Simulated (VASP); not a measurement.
# Cs2VH6 (Fm-3m) in VASP: further runs, part 2 of 2

VASP 6.6.1. The steps go on from the part before.

## (4) Relaxation of cell and atoms, PBE, collinear spin, ferromagnetic start

INCAR reads:

```
SYSTEM = Cs2VH6
PREC     = Accurate       ! precision mode
ENCUT    = 600            ! plane-wave cutoff, eV
EDIFF    = 1E-6           ! SCF threshold, eV
ISMEAR   = 0              ! smearing method
SIGMA    = 0.1            ! smearing width, eV
LREAL    = .False.        ! projectors in reciprocal space
LASPH    = .True.         ! aspherical terms in the spheres
NELM     = 150            ! most SCF steps
ALGO     = Normal         ! electronic algorithm
ISIF     = 3              ! what is computed and relaxed
LWAVE    = .False.        ! write WAVECAR
LCHARG   = .False.        ! write CHGCAR
ISPIN    = 2              ! spin polarisation
MAGMOM   = 0 0 2 0 0 0 0 0 0 ! initial moments
LORBIT   = 11             ! projections on sites
LMAXMIX  = 4              ! l up to which the mixer works
GGA      = PE             ! functional
IBRION   = 2              ! ionic algorithm
NSW      = 90             ! ionic steps
EDIFFG   = -0.04          ! ionic threshold
```

KPOINTS reads:

```
Automatic mesh
0
Gamma
  4 4 4
  0 0 0
```

POSCAR reads:

```
Cs2VH6
1.0
    0.0000000000      4.2764795500      4.2764795500
    4.2764795500      0.0000000000      4.2764795500
    4.2764795500      4.2764795500      0.0000000000
Cs V H
2 1 6
Direct
    0.2500000000      0.2500000000      0.2500000000
    0.7500000000      0.7500000000      0.7500000000
    0.0000000000      0.0000000000      0.0000000000
    0.1862282200      0.8137717800      0.8137717800
    0.8137717800      0.1862282200      0.1862282200
    0.8137717800      0.1862282200      0.8137717800
    0.1862282200      0.8137717800      0.1862282200
    0.8137717800      0.8137717800      0.1862282200
    0.1862282200      0.1862282200      0.8137717800
```

Potentials or basis: VASP PAW PBE potentials, release 64 (Cs_sv, V_sv, H).

Started as:

```
$ cat potpaw_PBE.64/Cs_sv/POTCAR potpaw_PBE.64/V_sv/POTCAR potpaw_PBE.64/H/POTCAR > POTCAR
$ mpirun -np 1 vasp_std > vasp.out
```

OUTCAR:

```text
SYSTEM = Cs2VH6
   PREC = Accurate
   ENCUT = 600
   EDIFF = 1E-6
   ISMEAR = 0
   LREAL = .False.
   LASPH = .True.
   NELM = 150
   ISIF = 3
   ISPIN = 2
   LORBIT = 11
   GGA = PE
   IBRION = 2
   NSW = 90
   EDIFFG = -0.04

 ion  position               nearest neighbor table
   1  0.250  0.250  0.250-
   2  0.750  0.750  0.750-
   3  0.000  0.000  0.000-   4 1.59   5 1.59   6 1.59   7 1.59   8 1.59   9 1.59
   4  0.186  0.814  0.814-   3 1.59
   5  0.814  0.186  0.186-   3 1.59
   6  0.814  0.186  0.814-   3 1.59
   7  0.186  0.814  0.186-   3 1.59
   8  0.814  0.814  0.186-   3 1.59
   9  0.186  0.186  0.814-   3 1.59

  LATTYP: Found a face centered cubic cell.
 ALAT       =     8.5529591000

  Lattice vectors:

 A1 = (   0.0000000000,   4.2764795500,   4.2764795500)
 A2 = (   4.2764795500,   0.0000000000,   4.2764795500)
 A3 = (   4.2764795500,   4.2764795500,   0.0000000000)

Analysis of symmetry for initial positions (statically):
=====================================================================
 Subroutine PRICEL returns:
 Original cell was already a primitive cell.

 Routine SETGRP: Setting up the symmetry group for a
 face centered cubic supercell.

 Subroutine GETGRP returns: Found 48 space group operations
 (whereof 48 operations were pure point group operations)
 out of a pool of 48 trial point group operations.

The static configuration has the point symmetry O_h .

Analysis of symmetry for dynamics (positions and initial velocities):
=====================================================================
 Subroutine PRICEL returns:
 Original cell was already a primitive cell.

 Routine SETGRP: Setting up the symmetry group for a
 face centered cubic supercell.

 Subroutine GETGRP returns: Found 48 space group operations
 (whereof 48 operations were pure point group operations)
 out of a pool of 48 trial point group operations.

The dynamic configuration has the point symmetry O_h .

Analysis of structural, dynamic, and magnetic symmetry:
=====================================================================
 Subroutine PRICEL returns:
 Original cell was already a primitive cell.

 Routine SETGRP: Setting up the symmetry group for a
 face centered cubic supercell.

 Subroutine GETGRP returns: Found 48 space group operations
 (whereof 48 operations were pure point group operations)
 out of a pool of 48 trial point group operations.

The overall configuration has the point symmetry O_h .

 Subroutine INISYM returns: Found 48 space group operations
 (whereof 48 operations are pure point group operations),
 and found     1 'primitive' translations

----------------------------------------------------------------------------------------

                                     Primitive cell

  volume of cell :     156.4189

  direct lattice vectors                    reciprocal lattice vectors
     0.000000000  4.276479550  4.276479550    -0.116918600  0.116918600  0.116918600
     4.276479550  0.000000000  4.276479550     0.116918600 -0.116918600  0.116918600
     4.276479550  4.276479550  0.000000000     0.116918600  0.116918600 -0.116918600

  length of vectors
     6.047855379  6.047855379  6.047855379     0.202508955  0.202508955  0.202508955

  position of ions in fractional coordinates (direct lattice)
     0.250000000  0.250000000  0.250000000
     0.750000000  0.750000000  0.750000000
     0.000000000  0.000000000  0.000000000
[... 57 lines left out ...]
   total plane-waves  NPLWV = 110592
   dimension x,y,z NGX =    48 NGY =   48 NGZ =   48
   dimension x,y,z NGXF=    96 NGYF=   96 NGZF=   96
   ions per type =               2   1   6
   NGX,Y,Z   is equivalent  to a cutoff of  13.19, 13.19, 13.19 a.u.
   NGXF,Y,Z  is equivalent  to a cutoff of  26.39, 26.39, 26.39 a.u.
 SYSTEM =  Cs2VH6
   PREC   = accura    normal or accurate (medium, high low for compatibility)
   ISTART =      0    job   : 0-new  1-cont  2-samecut
   ICHARG =      2    charge: 1-file 2-atom 10-const
   ISPIN  =      2    spin polarized calculation?
   LNONCOLLINEAR =      F non collinear calculations
   LSORBIT =      F    spin-orbit coupling
   LASPH  =      T    aspherical Exc in radial PAW
   ENCUT  =  600.0 eV  44.10 Ry    6.64 a.u.  12.08 12.08 12.08*2*pi/ulx,y,z
   NELM   =    150;   NELMIN=  2; NELMDL= -5     # of ELM steps
   EDIFF  = 0.1E-05   stopping-criterion for ELM
   LREAL  =      F    real-space projection
   EDIFFG = -.4E-01   stopping-criterion for IOM
   NSW    =     90    number of steps for IOM
   IBRION =      2    ionic relax: 0-MD 1-quasi-New 2-CG
   NFREE  =      1    steps in history (QN), initial steepest desc. (CG)
   ISIF   =      3    stress and relaxation
   ISYM   =      2    0-nonsym 1-usesym 2-fastsym
   POTIM  = 0.5000    time-step for ionic-motion
   TEBEG  =    0.0;   TEEND  =   0.0 temperature during run
   PSTRESS=    0.0 pullay stress
   NELECT =      37.0000    total number of electrons
   NUPDOWN=      -1.0000    fix difference up-down
   EMIN   =  10.00;   EMAX   =-10.00  energy-range for DOS
   EFERMI =   0.00;   METHOD = LEGACY
   ISMEAR =     0;   SIGMA  =   0.10  broadening in eV -4-tet -1-fermi 0-gaus
   EFERMI_NEDOS =   21; number of points for ismear=-14 and -15
   IALGO  =     38    algorithm
   IMIX   =      4    mixing-type and parameters
     AMIX     =   0.40;   BMIX     =  1.00
     AMIX_MAG =   1.60;   BMIX_MAG =  1.00
  volume/ion in A,a.u.               =      17.38       117.29
  Fermi-wavevector in a.u.,A,eV,Ry     =   1.012463  1.913277 13.947068  1.025081
  Thomas-Fermi vector in A             =   2.145574
   LORBIT       =     11    0 simple, 1 ext, 2 COOP (PROOUT), +10 PAW based schemes
   GGA     = PE    functional components
   LHFCALC =     F    Hartree Fock is set to
   AEXX    =    0.0000 exact exchange contribution
   IVDW    =     0    specifies the selected vdW correction
   LEPSILON=     F    determine dielectric tensor
   LRPA    =     F    only Hartree local field effects (RPA)
 conjugate gradient relaxation of ions
 spin polarized calculation
 Gauss-broadening in eV      SIGMA  =   0.10
  energy-cutoff  :      600.00
  volume of cell :      156.42
 maximum number of plane-waves:      5238
   NGX = 25   NGY = 25   NGZ = 25

--------------------------------------- Ionic step        1  -------------------------------------------

 number of electron      37.0000005 magnetization       0.9999870

 Free energy of the ion-electron system (eV)
  ---------------------------------------------------
  ext. energy  EPLUGINS =         0.00000000
  ---------------------------------------------------
  free energy    TOTEN  =       -28.96958708 eV

  energy without entropy =      -28.90625009  energy(sigma->0) =      -28.93791859

 E-fermi :   0.1955     XC(G=0):  -7.8879

 val. band max:        0.1885327281   @ k =  -0.2500   0.2500   0.0000
 cond. band min:       0.2185297042   @ k =   0.5000   0.5000   0.0000
 fundamental gap:      0.0299969761
 Fermi energy:         0.1955460628

 spin component 1

 k-point     1 :       0.0000    0.0000    0.0000
  band No.  band energies     occupation
      1     -64.4768      1.00000
      2     -38.3183      1.00000
      3     -38.3183      1.00000
      4     -38.3183      1.00000
      5     -20.3452      1.00000
      6     -20.1944      1.00000
[... 638 lines left out ...]
--------------------------------------- Ionic step        6  -------------------------------------------

 number of electron      36.9999989 magnetization       1.0000982

 Free energy of the ion-electron system (eV)
  ---------------------------------------------------
  ext. energy  EPLUGINS =         0.00000000
  ---------------------------------------------------
  free energy    TOTEN  =       -30.17354490 eV

  energy without entropy =      -30.09966806  energy(sigma->0) =      -30.13660648

 E-fermi :  -0.8306     XC(G=0):  -7.0084

 val. band max:       -0.8316511616   @ k =   0.5000   0.2500   0.0000
 cond. band min:      -0.8183773022   @ k =  -0.2500   0.5000   0.2500
 fundamental gap:      0.0132738594
 Fermi energy:        -0.8305919708

 spin component 1

 k-point     1 :       0.0000    0.0000    0.0000
  band No.  band energies     occupation
      1     -65.8008      1.00000
      2     -39.5688      1.00000
      3     -39.5688      1.00000
      4     -39.5688      1.00000
      5     -21.5498      1.00000
      6     -21.4944      1.00000
[... 460 lines left out ...]
  FREE ENERGIE OF THE ION-ELECTRON SYSTEM (eV)
  ---------------------------------------------------
  free  energy   TOTEN  =       -30.1735448974 eV

  energy  without entropy=      -30.0996680604  energy(sigma->0) =      -30.13660648

 reached required accuracy - stopping structural energy minimisation

 total charge

# of ion       s       p       d       tot
------------------------------------------
    1        1.835   4.705   0.024   6.565
    2        1.835   4.705   0.024   6.565
    3        2.309   6.330   2.650  11.289
    4        0.533   0.005   0.000   0.538
    5        0.533   0.005   0.000   0.538
    6        0.533   0.005   0.000   0.538
    7        0.533   0.005   0.000   0.538
    8        0.533   0.005   0.000   0.538
    9        0.533   0.005   0.000   0.538
--------------------------------------------------
tot          9.176  15.771   2.698  27.644

 magnetization (x)

# of ion       s       p       d       tot
------------------------------------------
    1        0.000   0.001   0.001   0.002
    2        0.000   0.001   0.001   0.002
    3        0.013   0.016   0.929   0.958
    4       -0.010   0.001   0.000  -0.009
    5       -0.010   0.001   0.000  -0.009
    6       -0.010   0.001   0.000  -0.009
    7       -0.010   0.001   0.000  -0.009
    8       -0.010   0.001   0.000  -0.009
    9       -0.010   0.001   0.000  -0.009
--------------------------------------------------
tot         -0.045   0.023   0.930   0.908
```

Wall time 8.9 min (1 thread of Intel Xeon Platinum 8375C at 2.90GHz (Ice Lake), shared host); peak memory 0.45 GiB.

What came out:

```yaml
Free_energy: -30.1735 eV
Relaxed_volume: 22.11 Å³/atom
Relaxed_cell: a = 6.553 Å, b = 6.553 Å, c = 6.553 Å, α = 60.00°, β = 60.00°, γ = 60.00°
Space_group_after_relaxing_to_0.1_Å: Fm-3m (No. 225)
Energy_gained_by_relaxing: 133.8 meV/atom
Ionic_steps: 6
Pressure_after_relaxing: -0.3 GPa
Largest_force_after_relaxing: 0.010 eV/Å
Band_gap_on_the_k_mesh: zero (filled and empty bands overlap)
Net_moment: 1.00 μB per cell
Site_moments: Cs +0.00; V +0.96; H -0.01 μB
Valence_electrons_inside_the_program's_atomic_spheres: Cs 6.57; V 11.29; H 0.54
```

Forces on the atoms (eV/Å):
```
Cs   0.000  0.000  0.000
Cs   0.000  0.000  0.000
V    0.000  0.000  0.000
H    0.010  0.000  0.000
H   -0.010  0.000  0.000
H    0.000  0.010  0.000
H    0.000 -0.010  0.000
H    0.000  0.000  0.010
H    0.000  0.000 -0.010
```

Step by step:
| step | energy change (eV) | largest force (eV/Å) | pressure (GPa) | volume (Å³) |
| --- | --- | --- | --- | --- |
| 1 | 0.0000 | 2.0512 | 9.61 | 156.42 |
| 2 | -1.1605 | 0.1913 | 0.33 | 181.22 |
| 3 | -1.1614 | 0.1459 | 0.52 | 180.44 |
| 4 | -1.1722 | 0.1330 | 0.42 | 182.25 |
| 5 | -1.1956 | 0.0940 | 0.15 | 187.72 |
| 6 | -1.2040 | 0.0100 | -0.26 | 199.01 |

Final structure:
```cif
data_structure
_symmetry_space_group_name_H-M 'P 1'
_symmetry_Int_Tables_number 1
_cell_length_a 6.5533
_cell_length_b 6.5533
_cell_length_c 6.5533
_cell_angle_alpha 60.000
_cell_angle_beta 60.000
_cell_angle_gamma 60.000
_cell_volume 199.01
loop_
_atom_site_label
_atom_site_type_symbol
_atom_site_fract_x
_atom_site_fract_y
_atom_site_fract_z
_atom_site_occupancy
Cs1 Cs 0.25000 0.25000 0.25000 1
Cs2 Cs 0.75000 0.75000 0.75000 1
V1 V 0.00000 0.00000 0.00000 1
H1 H 0.19014 0.80986 0.80986 1
H2 H 0.80986 0.19014 0.19014 1
H3 H 0.80986 0.19014 0.80986 1
H4 H 0.19014 0.80986 0.19014 1
H5 H 0.80986 0.80986 0.19014 1
H6 H 0.19014 0.19014 0.80986 1
```

Levels at points of the mesh, in eV from the Fermi level:
Spin up:
```
           k point  band 15  band 16  band 17  band 18  band 19  band 20  band 21  band 22
(0.00, 0.00, 0.00)    -2.45    -1.31    -1.31    -1.31     0.07     0.07     0.07     3.53
(0.50, 0.00, 0.00)    -2.43    -1.34    -1.07    -1.07    -0.01     0.05     0.05     3.60
(0.50, 0.50, 0.00)    -2.39    -1.49    -0.92    -0.92    -0.03     0.03     0.03     2.82
```
Spin down:
| k point | band 16 | band 17 | band 18 | band 19 | band 20 | band 21 |
| --- | --- | --- | --- | --- | --- | --- |
| (0.00, 0.00, 0.00) | -1.30 | -1.30 | -1.30 | 1.18 | 1.18 | 1.18 |
| (0.50, 0.00, 0.00) | -1.33 | -1.05 | -1.05 | 1.07 | 1.15 | 1.15 |
| (0.50, 0.50, 0.00) | -1.47 | -0.90 | -0.90 | 1.03 | 1.14 | 1.14 |

Caveat: the volume moved by over 15 % at a fixed basis, so the end points are rough; spin-orbit coupling is left out, which moves the levels of the heavy elements.

## (5) The runs side by side

```tsv
task	cell	cutoff (eV)	gap on the mesh (eV)	pressure (GPa)	moment (μB)	largest force (eV/Å)
single point	a = 6.048 Å, angles 60.0°, 9 atoms, atomic positions A	520	none	9.6	1.00	2.05
single point	a = 6.476 Å, angles 60.0°, 9 atoms, atomic positions B	520	none	0.1	1.00	-
relaxation of cell and atoms	relaxed from a = 6.048 Å, angles 60.0°, 9 atoms, atomic positions A	600	none	-0.3	1.00	0.01
```

Alike in all rows: level PBE; potentials or basis VASP PAW PBE potentials, release 64 (Cs_sv, V_sv, H); spin collinear, ferromagnetic start; k mesh 4 × 4 × 4; smearing gaussian 0.1 eV.

Caveats: spin-orbit coupling is left out, which moves the levels of the heavy elements; the cell stands under pressure (at least some runs); forces of over 1 eV/Å act on the atoms, so gaps and moduli don't describe the material at rest (at least some runs); the volume moved by over 15 % at a fixed basis, so the end points are rough (at least some runs).

Total energies depend on the potentials used, so only differences within one code and one set of settings carry meaning.

The gap in the log of VASP goes by the Fermi energy; the results here count the filled bands.